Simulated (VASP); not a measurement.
Write the native input for VASP 6.6.1 that does the following.

| Quantity | Value |
| --- | --- |
| Task | single point |
| Functional | PBE |
| Potentials or basis | VASP PAW PBE potentials, release 64 (Rh_pv, Si) |
| Cutoff | 520 eV |
| k mesh | 5 × 5 × 1 |
| Occupations | gaussian, width 0.1 eV |
| Spin | no spin polarisation |
| Dipole correction | yes |
| Further INCAR settings | ALGO = Normal; EDIFF = 1e-06; NBANDS = 104 |

The structure of SiRh12 lies in POSCAR:

```
SiRh12
1.0
    5.4165863251      0.0000000000      0.0000000000
    0.0000000000      5.4165863251      0.0000000000
    0.0000000000      0.0000000000     19.1737394690
Rh Si
12 1
Direct
    0.2500000000      0.2500000000      0.2086186686
    0.2500000000      0.7500000000      0.2086186686
    0.7500000000      0.2500000000      0.2086186686
    0.7500000000      0.7500000000      0.2086186686
    0.0000000000      0.0000000000      0.3044995961
    0.0000000000      0.5000000000      0.3044995961
    0.5000000000      0.0000000000      0.3044995961
    0.5000000000      0.5000000000      0.3044995961
    0.2500000000      0.2500000000      0.4002213278
    0.2500000000      0.7500000000      0.4002213278
    0.7500000000      0.2500000000      0.4002213278
    0.7500000000      0.7500000000      0.4002213278
    0.5000000000      0.5000000000      0.4711728991
```

These files were run (other wordings do the same):

INCAR

```
SYSTEM = SiRh12
ALGO     = Normal         ! electronic algorithm
DIPOL    = 0.5 0.5 0.317
EDIFF    = 1E-6           ! SCF threshold, eV
ENCUT    = 520            ! plane-wave cutoff, eV
GGA      = PE             ! functional
IDIPOL   = 3            
ISIF     = 2              ! what is computed and relaxed
ISMEAR   = 0              ! smearing method
LASPH    = .TRUE.         ! aspherical terms in the spheres
LCHARG   = .FALSE.        ! write CHGCAR
LDIPOL   = .TRUE.       
LREAL    = .FALSE.        ! projectors in reciprocal space
LWAVE    = .FALSE.        ! write WAVECAR
NBANDS   = 104            ! bands
NELM     = 60             ! most SCF steps
PREC     = Accurate       ! precision mode
SIGMA    = 0.1            ! smearing width, eV
```

KPOINTS

```
k-points
0
G
  5 5 1
  0 0 0
```

Potentials or basis: VASP PAW PBE potentials, release 64 (Rh_pv, Si).

Launch:

```bash
$ cat potpaw_PBE.64/Rh_pv/POTCAR potpaw_PBE.64/Si/POTCAR > POTCAR
$ mpirun -np 1 vasp_std > vasp.out
```

It gave:

```json
{
 "Largest force": "0.824 eV/Å",
 "Band gap on the k mesh": "zero (bands 92 and 93 overlap by 0.88 eV)"
}
```

It took 14 min on 1 thread of Intel(R) Xeon(R) Platinum 8124M CPU @ 3.00GHz (Skylake/Cascade Lake), on a shared host, peak memory 0.63 GiB.
